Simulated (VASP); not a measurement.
Runs of VASP 6.6.1 on TePt. The structure is that of space group P6_3/mmc (No. 194), or close to it. The cells are those of the table. 

```csv
cell,gap on the mesh (eV),pressure (GPa)
"a = 3.998, b = 3.998, c = 5.297 Å, angles 90.0, 90.0, 120.0°, 4 atoms",none,25.1
"a = 4.147, b = 4.147, c = 5.494 Å, angles 90.0, 90.0, 120.0°, 4 atoms",none,(a)
"a = 4.037, b = 4.037, c = 5.347 Å, angles 90.0, 90.0, 120.0°, 4 atoms",none,17.9
"a = 4.074, b = 4.074, c = 5.397 Å, angles 90.0, 90.0, 120.0°, 4 atoms",none,11.7
```

Alike in all rows: task single point; level PBEsol+D3(BJ); potentials or basis VASP PAW PBE potentials, release 64 (Te, Pt); no spin polarisation; k mesh 7 × 7 × 4; cutoff (eV) 500; smearing methfessel-paxton 0.2 eV.

Task: Fill in the values left out.

Result: (a) 1.8.

Caveats: three body term missing; the PAW data sets were made with another functional, which shifts forces and pressure a little; spin-orbit coupling is left out, which moves the levels of the heavy elements; the cell stands under pressure (at least some runs).

A k mesh can miss the band edges, and the runs leave out spin-orbit coupling on Pt, Te.

A gap of «none» marks levels without a gap at the run's occupations.

Timing: 4 timed runs behind this (PBEsol+D3(BJ) single point; inputs of 4 atoms) needed 35 to 45 s of wall time each, on one MPI rank of Intel Xeon (Emerald Rapids) or Intel Xeon 8481C. Launch command: `mpirun -np 1 vasp_std > vasp.out`. The hosts were shared with other jobs, which can slow a run.
